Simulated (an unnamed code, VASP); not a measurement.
## WC: VASP beside the unnamed code

```xyz
2
Lattice="0.0000 2.1184 2.1727 2.1184 0.0000 2.1727 2.1184 2.1184 0.0000" Properties=species:S:1:pos:R:3 pbc="T T T"
W     0.0000    0.0000    0.0000
C     2.1184    2.1184    2.1727
```

Change from the starting cell: strain -0.025 along x and y, +0.000 along z, atoms carried along.

Alike in both runs: task single point; functional PBEsol; k mesh 24 × 24 × 24; occupations gaussian, width 0.15 eV; no spin polarisation.

|  | VASP | unnamed code |
| --- | --- | --- |
| version | VASP 6.6.1 | unnamed code |
| potentials or method | VASP PAW PBE potentials, release 64 (W_sv, C) | scalar-relativistic, plane waves, PAW |
| plane-wave cutoff (eV) | 520 | 420 |
| valence electrons in the cell | 18 | 18 |

|  | VASP | unnamed code | unnamed code less VASP |
| --- | --- | --- | --- |
| gap on the k mesh at the Fermi level (eV) | none | none | - |
| pressure (GPa) | 24.0 | 22.6 | -1.43 |
| traceless stress, the component that is largest in VASP (GPa) | -12.96 | -12.87 | +0.093 |

VASP's potentials were made for PBE, not for PBEsol. A gap of «none» marks a metal or a gap that the smearing closes.

Spin-orbit coupling is off throughout.

Run times:

- unnamed code: 8.7 s of wall time on 2 threads of an Arm Neoverse V2, started by `dft run input.yaml --threads 2 --pin off --max-ram 5120MiB --backend cpu --events-out ev --progress --plain --runs-dir out`.

Each time is that of a single run on a host shared with other jobs, which can slow it. A run may also have computed things that aren't shown. The unnamed code was a development build. These times show the scale of the cost.
